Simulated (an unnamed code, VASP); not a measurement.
Si: VASP beside the unnamed code

```
CELL_PARAMETERS angstrom
0.00000 2.00632 1.70537
2.00632 0.00000 1.70537
2.00632 2.00632 0.00000
ATOMIC_POSITIONS crystal
Si 0.00000 0.00000 0.00000
```

Alike in both runs: task single point; functional PBE; dispersion D3(BJ); k mesh 30 × 30 × 30; occupations gaussian, width 0.15 eV; no spin polarisation.

|  | VASP | unnamed code |
| --- | --- | --- |
| version | VASP 6.6.1 | unnamed code |
| potentials or method | VASP PAW PBE potentials, release 64 (Si) | scalar-relativistic, plane waves, PAW |
| plane-wave cutoff (eV) | 520 | 420 |
| valence electrons in the cell | 4 | 4 |

```tsv
	VASP	unnamed code	unnamed code less VASP
gap on the k mesh at the Fermi level (eV)	none	none	-
pressure (GPa)	0.1	0.1	+0.05
traceless stress, the component that is largest in VASP (GPa)	-1.06	-1.05	+0.007
```

A gap of «none» marks a metal or a gap that the smearing closes.

How long it took:

|  | VASP | unnamed code |
| --- | --- | --- |
| wall time | not given | 9.3 s |
| run on | 1 core | 1 thread |
| processor | Intel Xeon 8259CL | Arm Neoverse V2 |
| launch command | `mpirun -np 1 vasp_std > vasp.out` | `dft run input.yaml --threads 1 --pin off --max-ram 2560MiB --backend cpu --events-out ev --progress --plain --runs-dir out` |

Each run was timed once on a host shared with other jobs, which can slow it. A time includes anything else that the run computed. The unnamed code was a development build.
